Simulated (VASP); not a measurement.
# NbH2 (Fm-3m) in VASP: further runs

Runs on NbH2. Level: LDA. Tasks: single point.

All numbers are computed with VASP 6.6.1; they aren't measurements. Logs are shortened: lines on timing, memory, paths and dates and some standing lists are left out, and cuts for length are marked.

**1. The cell of the first run**

It takes space group Fm-3m (No. 225, cubic). The conventional cell has a = 4.495 Å, b = 4.495 Å, c = 4.495 Å, α = 90.00°, β = 90.00°, γ = 90.00°. Within 2.6 Å of Nb (site symmetry m-3m) lie 8 H at 1.95 Å. H (site symmetry -43m) has 4 Nb at 1.95 Å and 6 H at 2.25 Å within 2.6 Å.

**2. Single point, LDA**

Contents of INCAR:

```
PREC = Accurate
ENCUT = 500
EDIFF = 1E-6
ISMEAR = 0
SIGMA = 0.1
LREAL = False
LASPH = True
NELM = 120
ALGO = Normal
ISIF = 2
LWAVE = False
LCHARG = False
NBANDS = 14
GGA_COMPAT = False
```

Contents of KPOINTS:

```
regular mesh
0
Gamma
  16 16 16
```

Contents of POSCAR:

```
NbH2
1.0
    0.0000000000      2.2476930305      2.2476930305
    2.2476930305      0.0000000000      2.2476930305
    2.2476930305      2.2476930305      0.0000000000
Nb H
1 2
Direct
    0.0000000000      0.0000000000      0.0000000000
    0.2500000000      0.2500000000      0.2500000000
    0.7500000000      0.7500000000      0.7500000000
```

Potentials or basis: VASP PAW LDA potentials, release 64 (Nb_sv, H).

Run with:

```console
cat potpaw_LDA.64/Nb_sv/POTCAR potpaw_LDA.64/H/POTCAR > POTCAR
mpirun -np 1 vasp_std > vasp.out
```

OUTCAR:

```text
PREC = Accurate
   ENCUT = 500
   EDIFF = 1E-6
   ISMEAR = 0
   LREAL = False
   LASPH = True
   NELM = 120
   ISIF = 2

 ion  position               nearest neighbor table
   1  0.000  0.000  0.000-   3 1.95   3 1.95   3 1.95   2 1.95   3 1.95   2 1.95   2 1.95   2 1.95

   2  0.250  0.250  0.250-   1 1.95   1 1.95   1 1.95   1 1.95
   3  0.750  0.750  0.750-   1 1.95   1 1.95   1 1.95   1 1.95

  LATTYP: Found a face centered cubic cell.
 ALAT       =     4.4953860610

  Lattice vectors:

 A1 = (   0.0000000000,   2.2476930305,   2.2476930305)
 A2 = (   2.2476930305,   0.0000000000,   2.2476930305)
 A3 = (   2.2476930305,   2.2476930305,   0.0000000000)

Analysis of symmetry for initial positions (statically):
=====================================================================
 Subroutine PRICEL returns:
 Original cell was already a primitive cell.

 Routine SETGRP: Setting up the symmetry group for a
 face centered cubic supercell.

 Subroutine GETGRP returns: Found 48 space group operations
 (whereof 48 operations were pure point group operations)
 out of a pool of 48 trial point group operations.

The static configuration has the point symmetry O_h .

Analysis of symmetry for dynamics (positions and initial velocities):
=====================================================================
 Subroutine PRICEL returns:
 Original cell was already a primitive cell.

 Routine SETGRP: Setting up the symmetry group for a
 face centered cubic supercell.

 Subroutine GETGRP returns: Found 48 space group operations
 (whereof 48 operations were pure point group operations)
 out of a pool of 48 trial point group operations.

The dynamic configuration has the point symmetry O_h .

 Subroutine INISYM returns: Found 48 space group operations
 (whereof 48 operations are pure point group operations),
 and found     1 'primitive' translations

----------------------------------------------------------------------------------------

                                     Primitive cell

  volume of cell :      22.7112

  direct lattice vectors                    reciprocal lattice vectors
     0.000000000  2.247693030  2.247693030    -0.222450305  0.222450305  0.222450305
     2.247693030  0.000000000  2.247693030     0.222450305 -0.222450305  0.222450305
     2.247693030  2.247693030  0.000000000     0.222450305  0.222450305 -0.222450305

  length of vectors
     3.178717968  3.178717968  3.178717968     0.385295230  0.385295230  0.385295230

  position of ions in fractional coordinates (direct lattice)
     0.000000000  0.000000000  0.000000000
     0.250000000  0.250000000  0.250000000
     0.750000000  0.750000000  0.750000000

  ion indices of the primitive-cell ions
   primitive index   ion index
                 1           1
                 2           2
                 3           3

----------------------------------------------------------------------------------------

 KPOINTS: regular mesh

Automatic generation of k-mesh.
 Grid dimensions read from file:
 generate k-points for:   16   16   16

 Generating k-lattice:

  Cartesian coordinates                     Fractional coordinates (reciprocal lattice)
    -0.013903144  0.013903144  0.013903144     0.062500000  0.000000000  0.000000000
     0.013903144 -0.013903144  0.013903144     0.000000000  0.062500000  0.000000000
     0.013903144  0.013903144 -0.013903144     0.000000000  0.000000000  0.062500000

  Length of vectors
     0.024080952  0.024080952  0.024080952

  Shift w.r.t. Gamma in fractional coordinates (k-lattice)
     0.000000000  0.000000000  0.000000000

 Subroutine IBZKPT returns following result:
 ===========================================

 Found    145 irreducible k-points:

 Following reciprocal coordinates:
            Coordinates               Weight
  0.000000  0.000000  0.000000      1.000000
  0.062500  0.000000  0.000000      8.000000
  0.125000  0.000000  0.000000      8.000000
  0.187500  0.000000  0.000000      8.000000
  0.250000  0.000000  0.000000      8.000000
  0.312500  0.000000  0.000000      8.000000
[... 16 lines left out ...]
 -0.125000  0.062500  0.000000     24.000000
 -0.062500  0.062500  0.000000     12.000000
 [... further k-points ...]
   k-points           NKPTS =    145   k-points in BZ     NKDIM =    145   number of bands    NBANDS=     14
   number of dos      NEDOS =    301   number of ions     NIONS =      3
   total plane-waves  NPLWV =  13824
   dimension x,y,z NGX =    24 NGY =   24 NGZ =   24
   dimension x,y,z NGXF=    48 NGYF=   48 NGZF=   48
   ions per type =               1   2
   NGX,Y,Z   is equivalent  to a cutoff of  12.55, 12.55, 12.55 a.u.
   NGXF,Y,Z  is equivalent  to a cutoff of  25.10, 25.10, 25.10 a.u.
 SYSTEM =  unknown system
   PREC   = accura    normal or accurate (medium, high low for compatibility)
   ISTART =      0    job   : 0-new  1-cont  2-samecut
   ICHARG =      2    charge: 1-file 2-atom 10-const
   ISPIN  =      1    spin polarized calculation?
   LNONCOLLINEAR =      F non collinear calculations
   LSORBIT =      F    spin-orbit coupling
   LASPH  =      T    aspherical Exc in radial PAW
   ENCUT  =  500.0 eV  36.75 Ry    6.06 a.u.   5.80  5.80  5.80*2*pi/ulx,y,z
   NELM   =    120;   NELMIN=  2; NELMDL= -5     # of ELM steps
   EDIFF  = 0.1E-05   stopping-criterion for ELM
   LREAL  =      F    real-space projection
   EDIFFG = 0.1E-04   stopping-criterion for IOM
   NSW    =      0    number of steps for IOM
   IBRION =     -1    ionic relax: 0-MD 1-quasi-New 2-CG
   NFREE  =      0    steps in history (QN), initial steepest desc. (CG)
   ISIF   =      2    stress and relaxation
   ISYM   =      2    0-nonsym 1-usesym 2-fastsym
   POTIM  = 0.5000    time-step for ionic-motion
   TEBEG  =    0.0;   TEEND  =   0.0 temperature during run
   PSTRESS=    0.0 pullay stress
   NELECT =      15.0000    total number of electrons
   NUPDOWN=      -1.0000    fix difference up-down
   EMIN   =  10.00;   EMAX   =-10.00  energy-range for DOS
   EFERMI =   0.00;   METHOD = LEGACY
   ISMEAR =     0;   SIGMA  =   0.10  broadening in eV -4-tet -1-fermi 0-gaus
   EFERMI_NEDOS =   21; number of points for ismear=-14 and -15
   IALGO  =     38    algorithm
   IMIX   =      4    mixing-type and parameters
     AMIX     =   0.40;   BMIX     =  1.00
     AMIX_MAG =   1.60;   BMIX_MAG =  1.00
  volume/ion in A,a.u.               =       7.57        51.09
  Fermi-wavevector in a.u.,A,eV,Ry     =   1.425689  2.694162 27.655069  2.032590
  Thomas-Fermi vector in A             =   2.546047
   LORBIT       =      0    0 simple, 1 ext, 2 COOP (PROOUT), +10 PAW based schemes
   GGA     = CA    functional components
   LHFCALC =     F    Hartree Fock is set to
   AEXX    =    0.0000 exact exchange contribution
   IVDW    =     0    specifies the selected vdW correction
   LEPSILON=     F    determine dielectric tensor
   LRPA    =     F    only Hartree local field effects (RPA)
 non-spin polarized calculation
 Gauss-broadening in eV      SIGMA  =   0.10
  energy-cutoff  :      500.00
  volume of cell :       22.71
 maximum number of plane-waves:       589
   NGX = 11   NGY = 11   NGZ = 11

 number of electron      14.9999998 magnetization

 Free energy of the ion-electron system (eV)
  ---------------------------------------------------
  ext. energy  EPLUGINS =         0.00000000
  ---------------------------------------------------
  free energy    TOTEN  =       -19.28545301 eV

  energy without entropy =      -19.28129481  energy(sigma->0) =      -19.28337391

 E-fermi :  10.3513     XC(G=0): -12.4603

 val. band max:       10.3334292142   @ k =  -0.2500   0.2500   0.0625
 cond. band min:      10.3580350226   @ k =   0.2500   0.1875   0.0625
 fundamental gap:      0.0246058083
 Fermi energy:        10.3512594020

 k-point     1 :       0.0000    0.0000    0.0000
  band No.  band energies     occupation
      1     -44.6962      2.00000
      2     -20.5921      2.00000
      3     -20.5921      2.00000
      4     -20.5921      2.00000
      5      -0.5179      2.00000
      6       8.8974      2.00000
      7       8.8974      2.00000
      8       8.8974      2.00000
      9       9.2763      2.00000
     10      11.6765      0.00000
     11      11.6765      0.00000
     12      23.0387      0.00000
     13      23.8852      0.00000
     14      23.8852      0.00000

 k-point     2 :       0.0625    0.0000    0.0000
  band No.  band energies     occupation
      1     -44.6922      2.00000
      2     -20.6250      2.00000
      3     -20.5960      2.00000
      4     -20.5960      2.00000
      5      -0.4040      2.00000
      6       7.7966      2.00000
      7       8.9559      2.00000
      8       8.9559      2.00000
      9      10.5181      0.01827
     10      11.6254      0.00000
     11      11.6254      0.00000
     12      21.8835      0.00000
     13      24.1120      0.00000
     14      24.1120      0.00000

 k-point     3 :       0.1250    0.0000    0.0000
  band No.  band energies     occupation
      1     -44.6808      2.00000
      2     -20.7175      2.00000
      3     -20.6071      2.00000
      4     -20.6071      2.00000
      5      -0.0784      2.00000
      6       6.7052      2.00000
      7       9.1080      2.00000
      8       9.1080      2.00000
      9      11.5140      0.00000
     10      11.5140      0.00000
     11      12.0140      0.00000
     12      20.6006      0.00000
     13      24.7626      0.00000
     14      24.7626      0.00000

 k-point     4 :       0.1875    0.0000    0.0000
  band No.  band energies     occupation
      1     -44.6636      2.00000
      2     -20.8536      2.00000
      3     -20.6237      2.00000
      4     -20.6237      2.00000
      5       0.4079      2.00000
      6       5.8281      2.00000
      7       9.2781      2.00000
      8       9.2781      2.00000
      9      11.4605      0.00000
     10      11.4605      0.00000
     11      13.4949      0.00000
     12      19.5894      0.00000
     13      25.3985      0.00000
     14      25.7603      0.00000

 k-point     5 :       0.2500    0.0000    0.0000
  band No.  band energies     occupation
      1     -44.6432      2.00000
      2     -21.0105      2.00000
      3     -20.6431      2.00000
      4     -20.6431      2.00000
      5       0.9575      2.00000
      6       5.2255      2.00000
      7       9.3534      2.00000
      8       9.3534      2.00000
      9      11.6123      0.00000
     10      11.6123      0.00000
     11      14.7370      0.00000
[... 276 lines left out ...]
 k-point    22 :      -0.1875    0.0625    0.0000
  band No.  band energies     occupation
      1     -44.6541      2.00000
      2     -20.9118      2.00000
      3     -20.6588      2.00000
      4     -20.6223      2.00000
      5       0.6841      2.00000
      6       5.4592      2.00000
      7       9.3173      2.00000
      8       9.4091      2.00000
      9      11.1173      0.00000
     10      11.7970      0.00000
     11      14.1905      0.00000
     12      19.3907      0.00000
     13      24.3923      0.00000
     14      25.5285      0.00000

 k-point    23 :      -0.1250    0.0625    0.0000
  band No.  band energies     occupation
      1     -44.6724      2.00000
      2     -20.7729      2.00000
      3     -20.6355      2.00000
      4     -20.6068      2.00000
      5       0.1650      2.00000
      6       6.1923      2.00000
      7       9.2215      2.00000
      8       9.2245      2.00000
      9      11.2119      0.00000
     10      11.6823      0.00000
     11      12.8114      0.00000
     12      20.1773      0.00000
     13      24.5287      0.00000
     14      25.5415      0.00000

 k-point    24 :      -0.0625    0.0625    0.0000
  band No.  band energies     occupation
      1     -44.6857      2.00000
      2     -20.6714      2.00000
      3     -20.6134      2.00000
      4     -20.5975      2.00000
      5      -0.2186      2.00000
      6       7.0702      2.00000
      7       9.0417      2.00000
      8       9.0677      2.00000
      9      11.4291      0.00000
     10      11.4605      0.00000
     11      11.6707      0.00000
     12      21.1254      0.00000
     13      24.1156      0.00000
     14      24.6452      0.00000

 [... further k-points ...]

------------------------ aborting loop because EDIFF is reached ----------------------------------------

  FORCE on cell =-STRESS in cart. coord.  units (eV):
  Direction    XX          YY          ZZ          XY          YZ          ZX
  --------------------------------------------------------------------------------------
  -------------------------------------------------------------------------------------
  Total       -0.0335653     -0.0335653     -0.0335653      0.0000000      0.0000000     -0.0000000
  in kB       -2.3678836     -2.3678836     -2.3678836      0.0000000      0.0000000     -0.0000000
  external PRESSURE =      -2.3678836 kB  Pullay stress =       0.0000000 kB

 VOLUME and BASIS-vectors are now :
 -----------------------------------------------------------------------------
  energy-cutoff  :      500.00
  volume of cell :       22.71
      direct lattice vectors                 reciprocal lattice vectors
     0.000000000  2.247693030  2.247693030    -0.222450305  0.222450305  0.222450305
     2.247693030  0.000000000  2.247693030     0.222450305 -0.222450305  0.222450305
     2.247693030  2.247693030  0.000000000     0.222450305  0.222450305 -0.222450305

 POSITION                                       TOTAL-FORCE (eV/Angst)
 -----------------------------------------------------------------------------------
      0.00000      0.00000      0.00000         0.000000      0.000000      0.000000
      1.12385      1.12385      1.12385        -0.000000     -0.000000     -0.000000
      3.37154      3.37154      3.37154         0.000000      0.000000      0.000000
 -----------------------------------------------------------------------------------
    total drift:                               -0.000000      0.000000      0.000000

  FREE ENERGIE OF THE ION-ELECTRON SYSTEM (eV)
  ---------------------------------------------------
  free  energy   TOTEN  =       -19.2854530139 eV

  energy  without entropy=      -19.2812948109  energy(sigma->0) =      -19.28337391
```

Run time: 30 s. Hardware: 1 thread of Intel Xeon 8481C, shared host; peak memory 0.16 GiB.

What came out:

```yaml
Free_energy: -19.2855 eV
Pressure: -0.2 GPa
Band_gap_on_the_k_mesh: zero (an odd number of electrons rules out a gap without spin polarisation)
```

Levels at points of the mesh, in eV from the Fermi level:
| k point | band 4 | band 5 | band 6 | band 7 | band 8 | band 9 | band 10 | band 11 | band 12 | band 13 |
| --- | --- | --- | --- | --- | --- | --- | --- | --- | --- | --- |
| (0.00, 0.00, 0.00) | -30.94 | -10.87 | -1.45 | -1.45 | -1.45 | -1.07 | 1.33 | 1.33 | 12.69 | 13.53 |
| (0.50, 0.00, 0.00) | -31.04 | -8.60 | -4.85 | -1.30 | -1.30 | 2.79 | 2.79 | 5.18 | 6.52 | 12.63 |
| (0.50, 0.50, 0.00) | -31.21 | -7.77 | -4.90 | -4.57 | 2.98 | 3.05 | 3.05 | 7.35 | 7.35 | 8.88 |

Caveat: an odd number of electrons without spin polarisation forces a metal; a magnetic or distorted state may lie lower.

(Part 1 of 2 ends here.)

The gap in the log of VASP goes by the Fermi energy; the results here count the filled bands.